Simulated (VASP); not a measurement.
# C in VASP: further runs, part 2 of 2

VASP 6.6.1. Earlier steps stand in the parts before.

## Step 4: Single point, PBE

This run uses another cell than the first one.

The input, INCAR:

```
SYSTEM = C
PREC = Accurate
ENCUT = 520
EDIFF = 1E-6
ISMEAR = 0
SIGMA = 0.1
LREAL = .False.
LASPH = .True.
NELM = 120
ALGO = Normal
ISIF = 2
LWAVE = .False.
LCHARG = .False.
LDIPOL = .True.
IDIPOL = 3
DIPOL = 0.5 0.5 0.500
GGA = PE
NBANDS = 11
GGA_COMPAT = .False.
NELMDL = -8
```

The input, KPOINTS:

```
Automatic mesh
0
Gamma
  21 21 1
  0 0 0
```

The input, POSCAR:

```
C
1.0
    2.2200000000      0.0000000000      0.0000000000
   -1.1100000000      1.9225763964      0.0000000000
    0.0000000000      0.0000000000     28.0000000000
C
2
Direct
    0.3333333333      0.6666666667      0.5178571429
    0.6666666667      0.3333333333      0.4821428571
```

Command:

```
> cat potpaw_PBE.64/C/POTCAR > POTCAR
> mpirun -np 1 vasp_std > vasp.out
```

Wall time 97 s (1 thread of Intel Xeon 8481C, shared host); peak memory 0.25 GiB.

It converged, with:

| Quantity | Value |
| --- | --- |
| Free energy | -11.1753 eV |
| Largest force | 4.792 eV/Å |
| Band gap on the k mesh | zero (bands 4 and 5 overlap by 4.71 eV) |

Forces in eV/Å, atoms in the order of the input:
```
C    0.000  0.000 -4.792
C    0.000  0.000  4.792
```

Levels at points of the mesh, in eV from the Fermi level:
```tsv
k point	band 2	band 3	band 4	band 5	band 6	band 7
(0.00, 0.00, 0.00)	-8.88	-2.18	3.93	3.93	5.82	6.20
```

## Step 5: Single point, PBE

This run uses another cell than the first one.

The input, INCAR:

```
PREC = Accurate
ENCUT = 520
EDIFF = 1E-6
ISMEAR = 0
SIGMA = 0.1
LREAL = F
LASPH = T
NELM = 120
ALGO = Normal
ISIF = 2
LWAVE = F
LCHARG = T
LDIPOL = T
IDIPOL = 3
DIPOL = 0.5 0.5 0.500
GGA = PE
LELF = T
LVHAR = T
LVACPOTAV = T
NBANDS = 11
GGA_COMPAT = F
NELMDL = -8
```

The input, KPOINTS:

```
regular mesh
0
Gamma
  21 21 1
```

The input, POSCAR:

```
C
1.0
    2.4740000000      0.0000000000      0.0000000000
   -1.2370000000      2.1425468490      0.0000000000
    0.0000000000      0.0000000000     28.0000000000
C
2
Direct
    0.3333333333      0.6666666667      0.5101964286
    0.6666666667      0.3333333333      0.4898035714
```

Potentials or basis: VASP PAW PBE potentials, release 64 (C).

Command:

```
> cat potpaw_PBE.64/C/POTCAR > POTCAR
> mpirun -np 1 vasp_std > vasp.out
```

OUTCAR:

```text
PREC = Accurate
   ENCUT = 520
   EDIFF = 1E-6
   ISMEAR = 0
   LREAL = F
   LASPH = T
   NELM = 120
   ISIF = 2
   GGA = PE
   NELMDL = -8

 ion  position               nearest neighbor table
   1  0.333  0.667  0.510-   2 1.54   2 1.54   2 1.54
   2  0.667  0.333  0.490-   1 1.54   1 1.54   1 1.54

  LATTYP: Found a hexagonal cell.
 ALAT       =     2.4740000000
 C/A-ratio  =    11.3177041229

  Lattice vectors:

 A1 = (   2.4740000000,   0.0000000000,   0.0000000000)
 A2 = (  -1.2370000000,   2.1425468490,   0.0000000000)
[... 526 lines left out ...]
  Direction    XX          YY          ZZ          XY          YZ          ZX
  --------------------------------------------------------------------------------------
  -------------------------------------------------------------------------------------
  Total        0.4766225      0.4766225     -5.5466226      0.0000000      0.0000000     -0.0000000
  in kB        5.1451380      5.1451380    -59.8757749      0.0000000      0.0000000     -0.0000000
  external PRESSURE =     -16.5284997 kB  Pullay stress =       0.0000000 kB

 VOLUME and BASIS-vectors are now :
 -----------------------------------------------------------------------------
  energy-cutoff  :      520.00
  volume of cell :      148.42
      direct lattice vectors                 reciprocal lattice vectors
     2.474000000  0.000000000  0.000000000     0.404203719  0.233367126  0.000000000
    -1.237000000  2.142546849  0.000000000     0.000000000  0.466734252  0.000000000
     0.000000000  0.000000000 28.000000000     0.000000000  0.000000000  0.035714286

 POSITION                                       TOTAL-FORCE (eV/Angst)
 -----------------------------------------------------------------------------------
     -0.00000      1.42836     14.28550         0.000000      0.000000     -9.695219
      1.23700      0.71418     13.71450        -0.000000      0.000000      9.695219
 -----------------------------------------------------------------------------------
    total drift:                               -0.000000      0.000000      0.000000

  FREE ENERGIE OF THE ION-ELECTRON SYSTEM (eV)
  ---------------------------------------------------
  free  energy   TOTEN  =       -15.6796229573 eV

  energy  without entropy=      -15.6788707111  energy(sigma->0) =      -15.67924683

 vacuum level on the upper side and lower side of the slab         1.071         1.071
```

Run time: 94 s. Hardware: 1 thread of Intel Xeon (Emerald Rapids), shared host; peak memory 0.27 GiB.

Results:

```
Free energy            : -15.6796 eV
Largest force          : 9.695 eV/Å
Band gap on the k mesh : zero (filled and empty bands touch)
```

Forces on the atoms (eV/Å):
```
C    0.000  0.000 -9.695
C    0.000  0.000  9.695
```

Levels at points of the mesh, in eV from the Fermi level:
| k point | band 2 | band 3 | band 4 | band 5 | band 6 | band 7 |
| --- | --- | --- | --- | --- | --- | --- |
| (0.00, 0.00, 0.00) | -6.65 | -0.04 | -0.04 | 1.70 | 4.66 | 4.86 |

## Step 6: Summary

| cell | gap on the mesh (eV) | largest force (eV/Å) |
| --- | --- | --- |
| a = 2.347, b = 2.347, c = 28.000 Å, angles 90.0, 90.0, 120.0°, 2 atoms, atomic positions A | none | 2.27 |
| a = 2.347, b = 2.347, c = 28.000 Å, angles 90.0, 90.0, 120.0°, 2 atoms, atomic positions B | none | 9.91 |
| a = 2.220, b = 2.220, c = 28.000 Å, angles 90.0, 90.0, 120.0°, 2 atoms, atomic positions C | none | 4.79 |
| a = 2.474, b = 2.474, c = 28.000 Å, angles 90.0, 90.0, 120.0°, 2 atoms, atomic positions D | none | 9.70 |

Alike in all rows: task single point; level PBE; potentials or basis VASP PAW PBE potentials, release 64 (C); no spin polarisation; k mesh 21 × 21 × 1; cutoff (eV) 520; smearing gaussian 0.1 eV.

Total energies depend on the potentials used, so only differences within one code and one set of settings carry meaning.
